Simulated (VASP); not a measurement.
# TaN (P6/mmm) in VASP: further runs

The runs below take TaN through single point, with r2SCAN.

All numbers are computed with VASP 6.6.1; they aren't measurements. Logs are shortened: lines on timing, memory, paths and dates and some standing lists are left out, and cuts for length are marked.

## (1) The cell of the first run

It takes space group P6/mmm (No. 191, hexagonal). Conventional cell: a = 5.239 Å, b = 5.239 Å, c = 2.905 Å, α = 90.00°, β = 90.00°, γ = 120.00°. Within 3.5 Å of Ta (site symmetry 6/mmm) lie 6 N at 2.62 Å and 14 Ta at 2.90 to 3.36 Å. Ta (site symmetry -6m2) has 6 N at 2.10 Å and 5 Ta at 2.90 to 3.02 Å within 3.1 Å. N (site symmetry mmm) has 6 Ta at 2.10 to 2.62 Å and 6 N at 2.62 to 2.90 Å within 3.0 Å.

## (2) Single point, r2SCAN

The input, POSCAR:

```
TaN
1.0
    5.2392842521      0.0000000000      0.0000000000
   -2.6196421261      4.5373532600      0.0000000000
    0.0000000000      0.0000000000      2.9047770841
Ta N
3 3
Direct
    0.0000000000      0.0000000000      0.0000000000
    0.3333333333      0.6666666667      0.5000000000
    0.6666666667      0.3333333333      0.5000000000
    0.5000000000      0.0000000000      0.0000000000
    0.5000000000      0.5000000000      0.0000000000
    0.0000000000      0.5000000000      0.0000000000
```

The input, INCAR.step1:

```
  ALGO = Normal
  EDIFF = 1E-4
  ENCUT = 520
  GGA = PE
  ISMEAR = 0
  LASPH = T
  LCHARG = F
  LREAL = F
  LWAVE = T
  NBANDS = 33
  NELM = 80
  PREC = Accurate
  SIGMA = 0.15
```

The input, INCAR.step2:

```
  ALGO = Normal
  EDIFF = 1E-6
  ENCUT = 520
  ISIF = 2
  ISMEAR = 0
  ISTART = 1
  LASPH = T
  LCHARG = F
  LMIXTAU = T
  LREAL = F
  LWAVE = F
  METAGGA = R2SCAN
  NBANDS = 33
  NELM = 80
  PREC = Accurate
  SIGMA = 0.15
```

The input, KPOINTS:

```
k-points
0
Gamma
  12 12 16
```

Potentials or basis: VASP PAW PBE potentials, release 64 (Ta_pv, N).

On the command line:

```
cat potpaw_PBE.64/Ta_pv/POTCAR potpaw_PBE.64/N/POTCAR > POTCAR
cp INCAR.step1 INCAR
mpirun -np 1 vasp_std > vasp.out
cp INCAR.step2 INCAR
mpirun -np 1 vasp_std > vasp.out
```

OUTCAR:

```text
EDIFF = 1E-6
   ENCUT = 520
   ISIF = 2
   ISMEAR = 0
   ISTART = 1
   LASPH = T
   LREAL = F
   METAGGA = R2SCAN
   NELM = 80
   PREC = Accurate

 ion  position               nearest neighbor table
   1  0.000  0.000  0.000-   4 2.62   4 2.62   5 2.62   5 2.62   6 2.62   6 2.62   3 3.36   3 3.36
                             2 3.36   2 3.36   2 3.36   3 3.36   2 3.36   3 3.36   2 3.36   3 3.36
   2  0.333  0.667  0.500-   6 2.10   6 2.10   4 2.10   4 2.10   5 2.10   5 2.10   3 3.02   3 3.02
                             3 3.02   1 3.36   1 3.36   1 3.36   1 3.36   1 3.36   1 3.36
   3  0.667  0.333  0.500-   6 2.10   6 2.10   4 2.10   4 2.10   5 2.10   5 2.10   2 3.02   2 3.02
                             2 3.02   1 3.36   1 3.36   1 3.36   1 3.36   1 3.36   1 3.36
   4  0.500  0.000  0.000-   2 2.10   3 2.10   2 2.10   3 2.10   1 2.62   1 2.62
   5  0.500  0.500  0.000-   2 2.10   3 2.10   2 2.10   3 2.10   1 2.62   1 2.62
   6  0.000  0.500  0.000-   2 2.10   3 2.10   2 2.10   3 2.10   1 2.62   1 2.62

  LATTYP: Found a hexagonal cell.
 ALAT       =     5.2392842521
 C/A-ratio  =     0.5544225021

  Lattice vectors:

 A1 = (   5.2392842521,   0.0000000000,   0.0000000000)
 A2 = (  -2.6196421261,   4.5373532600,   0.0000000000)
 A3 = (   0.0000000000,   0.0000000000,   2.9047770841)

Analysis of symmetry for initial positions (statically):
=====================================================================
 Subroutine PRICEL returns:
 Original cell was already a primitive cell.

 Routine SETGRP: Setting up the symmetry group for a
 hexagonal supercell.

 Subroutine GETGRP returns: Found 24 space group operations
 (whereof 24 operations were pure point group operations)
 out of a pool of 24 trial point group operations.

The static configuration has the point symmetry D_6h.

Analysis of symmetry for dynamics (positions and initial velocities):
=====================================================================
 Subroutine PRICEL returns:
 Original cell was already a primitive cell.

 Routine SETGRP: Setting up the symmetry group for a
 hexagonal supercell.

 Subroutine GETGRP returns: Found 24 space group operations
 (whereof 24 operations were pure point group operations)
 out of a pool of 24 trial point group operations.

The dynamic configuration has the point symmetry D_6h.

 Subroutine INISYM returns: Found 24 space group operations
 (whereof 24 operations are pure point group operations),
 and found     1 'primitive' translations

----------------------------------------------------------------------------------------

                                     Primitive cell

[... 104 lines left out ...]
   ISIF   =      2    stress and relaxation
   ISYM   =      2    0-nonsym 1-usesym 2-fastsym
   POTIM  = 0.5000    time-step for ionic-motion
   TEBEG  =    0.0;   TEEND  =   0.0 temperature during run
   PSTRESS=    0.0 pullay stress
   NELECT =      48.0000    total number of electrons
   NUPDOWN=      -1.0000    fix difference up-down
   EMIN   =  10.00;   EMAX   =-10.00  energy-range for DOS
   EFERMI =   0.00;   METHOD = LEGACY
   ISMEAR =     0;   SIGMA  =   0.15  broadening in eV -4-tet -1-fermi 0-gaus
   EFERMI_NEDOS =   21; number of points for ismear=-14 and -15
   IALGO  =     38    algorithm
   IMIX   =      4    mixing-type and parameters
     AMIX     =   0.40;   BMIX     =  1.00
     AMIX_MAG =   1.60;   BMIX_MAG =  1.00
  volume/ion in A,a.u.               =      11.51        77.67
  Fermi-wavevector in a.u.,A,eV,Ry     =   1.450194  2.740469 28.613907  2.103063
  Thomas-Fermi vector in A             =   2.567834
   LORBIT       =      0    0 simple, 1 ext, 2 COOP (PROOUT), +10 PAW based schemes
   METAGGA = R2SCAN    functional components
   LHFCALC =     F    Hartree Fock is set to
   AEXX    =    0.0000 exact exchange contribution
   IVDW    =     0    specifies the selected vdW correction
   LEPSILON=     F    determine dielectric tensor
   LRPA    =     F    only Hartree local field effects (RPA)
 non-spin polarized calculation
 Gauss-broadening in eV      SIGMA  =   0.15
  energy-cutoff  :      520.00
  volume of cell :       69.05
 maximum number of plane-waves:      1895
 NGX is ok and might be reduce to    40

 number of electron      48.0000000 magnetization

 Free energy of the ion-electron system (eV)
  ---------------------------------------------------
  ext. energy  EPLUGINS =         0.00000000
  ---------------------------------------------------
  free energy    TOTEN  =      -178.40996348 eV

  energy without entropy =     -178.40073975  energy(sigma->0) =     -178.40535162

 E-fermi :   8.0085     XC(G=0): -13.9359

 val. band max:        8.0041293100   @ k =   0.1667   0.0000   0.3750
 cond. band min:       8.0085431599   @ k =   0.4167  -0.0000   0.1875
 fundamental gap:      0.0044138498
 Fermi energy:         8.0084917827

 k-point     1 :       0.0000    0.0000    0.0000
  band No.  band energies     occupation
      1     -29.5977      2.00000
      2     -29.5977      2.00000
      3     -29.2096      2.00000
      4     -29.2096      2.00000
      5     -28.9717      2.00000
      6     -28.8437      2.00000
[... 853 lines left out ...]
     32      11.6775      0.00000
     33      11.7958      0.00000

 [... further k-points ...]

------------------------ aborting loop because EDIFF is reached ----------------------------------------

  FORCE on cell =-STRESS in cart. coord.  units (eV):
  Direction    XX          YY          ZZ          XY          YZ          ZX
  --------------------------------------------------------------------------------------
  -------------------------------------------------------------------------------------
  Total        0.5628093      0.5628093      1.0053356     -0.0000000     -0.0000000      0.0000000
  in kB       13.0582349     13.0582349     23.3256771     -0.0000000     -0.0000000      0.0000000
  external PRESSURE =      16.4807156 kB  Pullay stress =       0.0000000 kB

 VOLUME and BASIS-vectors are now :
 -----------------------------------------------------------------------------
  energy-cutoff  :      520.00
  volume of cell :       69.05
      direct lattice vectors                 reciprocal lattice vectors
     5.239284252  0.000000000  0.000000000     0.190865766  0.110196401  0.000000000
    -2.619642126  4.537353260  0.000000000     0.000000000  0.220392802  0.000000000
     0.000000000  0.000000000  2.904777084     0.000000000  0.000000000  0.344260496

 POSITION                                       TOTAL-FORCE (eV/Angst)
 -----------------------------------------------------------------------------------
      0.00000      0.00000      0.00000         0.000000      0.000000      0.000000
     -0.00000      3.02490      1.45239        -0.000000      0.000000     -0.000000
      2.61964      1.51245      1.45239         0.000000     -0.000000      0.000000
      2.61964      0.00000      0.00000         0.000000      0.000000      0.000000
      1.30982      2.26868      0.00000         0.000000      0.000000      0.000000
     -1.30982      2.26868      0.00000         0.000000      0.000000      0.000000
 -----------------------------------------------------------------------------------
    total drift:                               -0.000000      0.000000     -0.000000

  FREE ENERGIE OF THE ION-ELECTRON SYSTEM (eV)
  ---------------------------------------------------
  free  energy   TOTEN  =      -178.4099634823 eV

  energy  without entropy=     -178.4007397521  energy(sigma->0) =     -178.40535162
```

OUTCAR.step1:

```text
EDIFF = 1E-4
   ENCUT = 520
   GGA = PE
   ISMEAR = 0
[... 1105 lines left out ...]
      2.61964      1.51245      1.45239        -0.000000      0.000000      0.000000
      2.61964      0.00000      0.00000         0.000000      0.000000      0.000000
      1.30982      2.26868      0.00000         0.000000      0.000000      0.000000
     -1.30982      2.26868      0.00000         0.000000      0.000000      0.000000
 -----------------------------------------------------------------------------------
    total drift:                               -0.000000      0.000000     -0.000000

  FREE ENERGIE OF THE ION-ELECTRON SYSTEM (eV)
  ---------------------------------------------------
  free  energy   TOTEN  =       -64.7735013741 eV

  energy  without entropy=      -64.7635466046  energy(sigma->0) =      -64.76852399
```

It took 8.2 min on 1 thread of Intel Xeon 6975P-C (Granite Rapids), shared host; peak memory 0.42 GiB.

Results:

| Item | Value |
| --- | --- |
| Free energy | -178.4100 eV |
| Pressure | 1.6 GPa |
| Band gap on the k mesh | zero (bands 24 and 25 overlap by 2.22 eV) |

Levels at points of the mesh, in eV from the Fermi level:
```csv
k point,band 21,band 22,band 23,band 24,band 25,band 26,band 27,band 28
"(0.00, 0.00, 0.00)",-3.34,-2.71,-2.19,-1.14,-1.14,0.99,0.99,1.41
"(0.50, 0.00, 0.00)",-3.63,-3.25,-1.73,-0.68,1.39,1.91,2.02,2.43
"(0.00, 0.00, 0.50)",-3.37,-3.37,-2.09,1.03,1.03,1.53,2.08,2.49
"(0.50, 0.00, 0.50)",-3.57,-3.24,-2.24,-1.34,1.08,1.51,3.19,3.50
```

Caveat: the PAW data sets were made with another functional, which shifts forces and pressure a little; spin-orbit coupling is left out, which moves the levels of the heavy elements.

## (3) Single point, r2SCAN

This run uses another cell than the first one, of 10.99 Å³/atom.

POSCAR, as its differences from that of step 2:

```diff
@@ -2,5 +2,5 @@
 1.0
-    5.2392842521      0.0000000000      0.0000000000
-   -2.6196421261      4.5373532600      0.0000000000
-    0.0000000000      0.0000000000      2.9047770841
+    5.1377893944      0.0000000000      0.0000000000
+   -2.5688946972      4.4494561349      0.0000000000
+    0.0000000000      0.0000000000      2.8851553140
 Ta N
```

The input, INCAR.step1:

```
SYSTEM = TaN
ALGO = Normal ; EDIFF = 1E-4
ENCUT = 520 ; GGA = PE
ISMEAR = 0 ; LASPH = .TRUE.
LCHARG = .FALSE. ; LREAL = .FALSE.
LWAVE = .TRUE. ; NBANDS = 33
NELM = 80 ; PREC = Accurate
SIGMA = 0.1
```

The input, INCAR.step2:

```
SYSTEM = TaN
ALGO = Normal ; EDIFF = 1E-7
ENCUT = 520 ; ISIF = 2
ISMEAR = 0 ; ISTART = 1
LASPH = .TRUE. ; LCHARG = .FALSE.
LMIXTAU = .TRUE. ; LREAL = .FALSE.
LWAVE = .FALSE. ; METAGGA = R2SCAN
NBANDS = 33 ; NELM = 80
PREC = Accurate ; SIGMA = 0.1
```

The input, KPOINTS:

```
k-points
0
G
  12 12 12
  0 0 0
```

Potentials or basis: VASP PAW PBE potentials, release 64 (Ta_pv, N).

On the command line:

```
cat potpaw_PBE.64/Ta_pv/POTCAR potpaw_PBE.64/N/POTCAR > POTCAR
cp INCAR.step1 INCAR
mpirun -np 1 vasp_std > vasp.out
cp INCAR.step2 INCAR
mpirun -np 1 vasp_std > vasp.out
```

OUTCAR:

```text
SYSTEM = TaN
   EDIFF = 1E-7
   ENCUT = 520
   ISIF = 2
   ISMEAR = 0
   ISTART = 1
   LASPH = .TRUE.
   LREAL = .FALSE.
   METAGGA = R2SCAN
   NELM = 80
   PREC = Accurate

 ion  position               nearest neighbor table
   1  0.000  0.000  0.000-   4 2.57   4 2.57   6 2.57   6 2.57   5 2.57   5 2.57   3 3.30   3 3.30
                             2 3.30   2 3.30   2 3.30   3 3.30   2 3.30   3 3.30   2 3.30   3 3.30
   2  0.333  0.667  0.500-   6 2.07   6 2.07   4 2.07   4 2.07   5 2.07   5 2.07   3 2.97   3 2.97
                             3 2.97   1 3.30   1 3.30   1 3.30   1 3.30   1 3.30   1 3.30
   3  0.667  0.333  0.500-   6 2.07   6 2.07   4 2.07   4 2.07   5 2.07   5 2.07   2 2.97   2 2.97
                             2 2.97   1 3.30   1 3.30   1 3.30   1 3.30   1 3.30   1 3.30
[... 1076 lines left out ...]
  Total        6.9722161      6.9722161      7.1220768      0.0000000     -0.0000000      0.0000000
  in kB      169.3670794    169.3670794    173.0074523      0.0000000     -0.0000000      0.0000000
  external PRESSURE =     170.5805370 kB  Pullay stress =       0.0000000 kB

 VOLUME and BASIS-vectors are now :
 -----------------------------------------------------------------------------
  energy-cutoff  :      520.00
  volume of cell :       65.96
      direct lattice vectors                 reciprocal lattice vectors
     5.137789394  0.000000000  0.000000000     0.194636238  0.112373284  0.000000000
    -2.568894697  4.449456135  0.000000000     0.000000000  0.224746569  0.000000000
     0.000000000  0.000000000  2.885155314     0.000000000  0.000000000  0.346601791

 POSITION                                       TOTAL-FORCE (eV/Angst)
 -----------------------------------------------------------------------------------
      0.00000      0.00000      0.00000        -0.000000      0.000000      0.000000
     -0.00000      2.96630      1.44258        -0.000000     -0.000000      0.000000
      2.56889      1.48315      1.44258         0.000000      0.000000     -0.000000
      2.56889      0.00000      0.00000        -0.000000      0.000000      0.000000
      1.28445      2.22473      0.00000        -0.000000      0.000000      0.000000
     -1.28445      2.22473      0.00000        -0.000000      0.000000      0.000000
 -----------------------------------------------------------------------------------
    total drift:                               -0.000000      0.000000     -0.000000

  FREE ENERGIE OF THE ION-ELECTRON SYSTEM (eV)
  ---------------------------------------------------
  free  energy   TOTEN  =      -178.2362342909 eV

  energy  without entropy=     -178.2325859042  energy(sigma->0) =     -178.23441010
```

OUTCAR.step1:

```text
SYSTEM = TaN
   EDIFF = 1E-4
   ENCUT = 520
   GGA = PE
   ISMEAR = 0
   LASPH = .TRUE.
   LREAL = .FALSE.
   NELM = 80
[... 1103 lines left out ...]
      2.56889      0.00000      0.00000        -0.000000      0.000000      0.000000
      1.28445      2.22473      0.00000        -0.000000      0.000000      0.000000
     -1.28445      2.22473      0.00000        -0.000000      0.000000      0.000000
 -----------------------------------------------------------------------------------
    total drift:                               -0.000000      0.000000     -0.000000

  FREE ENERGIE OF THE ION-ELECTRON SYSTEM (eV)
  ---------------------------------------------------
  free  energy   TOTEN  =       -64.5376322294 eV

  energy  without entropy=      -64.5342410490  energy(sigma->0) =      -64.53593664
```

Wall time 7.1 min (1 thread of Intel Xeon 6975P-C (Granite Rapids), shared host); peak memory 0.37 GiB.

Results:

* Free energy: -178.2362 eV
* Pressure: 17.1 GPa
* Band gap on the k mesh: zero (bands 24 and 25 overlap by 2.35 eV)

Levels at points of the mesh, in eV from the Fermi level:
```tsv
k point	band 21	band 22	band 23	band 24	band 25	band 26	band 27	band 28
(0.00, 0.00, 0.00)	-3.39	-2.85	-2.25	-1.26	-1.26	0.86	0.86	1.63
(0.50, 0.00, 0.00)	-3.85	-3.28	-1.81	-0.68	1.47	1.94	2.06	2.43
(0.00, 0.00, 0.50)	-3.49	-3.49	-2.22	1.04	1.04	1.40	2.24	2.67
(0.50, 0.00, 0.50)	-3.77	-3.50	-2.45	-1.44	1.08	1.57	3.27	3.67
```

Caveat: the cell stands under pressure; the PAW data sets were made with another functional, which shifts forces and pressure a little; spin-orbit coupling is left out, which moves the levels of the heavy elements.

(Continued in part 2 of 2.)

The gap in the log of VASP goes by the Fermi energy; the results here count the filled bands.